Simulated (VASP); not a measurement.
Sb, 2 atoms in the cell. The structure is monoclinic, space group P2_1/m (No. 11). Conventional cell: a = 3.122 Å, b = 4.348 Å, c = 4.406 Å, α = 90.00°, β = 90.51°, γ = 90.00°. Sb (site symmetry m) has 6 Sb at 3.04 to 3.15 Å within 4.0 Å. 

| Property | Result |
| --- | --- |
| Program | VASP 6.6.1 |
| Task | relaxation of cell and atoms |
| Functional | PBE0 |
| Potentials or basis | VASP PAW PBE potentials, release 64 (Sb) |
| Cutoff | 600 eV |
| k mesh | 5 × 3 × 3 |
| Occupations | fermi-dirac, width 0.05 eV |
| Spin | no spin polarisation |
| Dipole correction | no |
| Grid for exact exchange (PRECFOCK) | Normal |
| Further INCAR settings | ALGO = Normal; EDIFF = 1e-06; IBRION = 2; EDIFFG = -0.01; NSW = 60; ISIF = 3 |
| Share of exact exchange | 0.25 |

Potentials or basis: VASP PAW PBE potentials, release 64 (Sb).

Command:

```bash
$ cat potpaw_PBE.64/Sb/POTCAR > POTCAR
$ cp INCAR.step1 INCAR
$ mpirun -np 1 vasp_std > vasp.out
$ cp INCAR.step2 INCAR
$ mpirun -np 1 vasp_std > vasp.out
```

Hardware: 1 thread of AMD EPYC 7R13 Processor (Zen 3), on a shared host.

Problem. How long does it take, and how much memory?

Solution. Run time: 97 min on 1 thread of AMD EPYC 7R13 Processor (Zen 3), with other jobs on the host, peak memory 0.17 GiB. Counts: k points 16, ion steps 30.
